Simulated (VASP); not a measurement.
# SnSe: electric field gradients with PBE

Crystal: SnSe.

```
Sn Se
1.0
     0.06020    3.04010    3.04010
     3.04010    0.06020    3.04010
     3.04010    3.04010    0.06020
Sn Se
1 1
Direct
  0.00000 0.00000 0.00000
  0.50000 0.50000 0.50000
```

This cell differs from its parent crystal: equal xy, yz and zx shear strains of +2 %.

```
Program                : VASP 6.6.1
Task                   : electric field gradients
Functional             : PBE
Potentials or basis    : VASP PAW PBE potentials, release 64 (Sn_d, Se)
Cutoff                 : 400 eV
k mesh                 : 7 × 7 × 7
Occupations            : fermi-dirac, width 0.01 eV
Spin                   : no spin polarisation
Dipole correction      : no
Further INCAR settings : ALGO = Normal; EDIFF = 1e-08; NBANDS = 17
```

| Item | Value |
| --- | --- |
| Pressure | 0.9 GPa |
| Band gap on the k mesh | 0.60 eV (least direct gap 0.76 eV) |
| Largest electric field gradient by atom | Sn -0.0; Se +13.4 V/Å² |

Stress tensor (GPa, compression positive):
```
 0.95 -0.38 -0.38
-0.38  0.95 -0.38
-0.38 -0.38  0.95
```

Levels at points of the mesh, in eV from the valence-band top:
```
           k point  band 7  band 8  band 9  band 10  band 11  band 12  band 13  band 14
(0.00, 0.00, 0.00)   -5.06   -2.35   -2.09    -2.09     4.31     4.31     4.37     5.63
```

Electric field gradients, principal values (V/Å²):
| atom | least | middle | greatest (by size) |
| --- | --- | --- | --- |
| 1 Sn | 0.023 | 0.023 | -0.047 |
| 2 Se | -6.721 | -6.721 | 13.443 |

It took 37 s on 1 thread of Intel(R) Xeon(R) Platinum 8488C (Sapphire Rapids) (shared host), peak memory 0.16 GiB.

Caveat: the cell differs from its parent crystal (equal xy, yz and zx shear strains of +2 %); semilocal functionals underestimate gaps, and a narrow one can read as zero; without QUAD_EFG the Cq values of the log hold for a quadrupole moment of 1 mb, not for the nuclei; spin-orbit coupling is left out, which moves the levels of the heavy elements. A k mesh can miss the band edges.
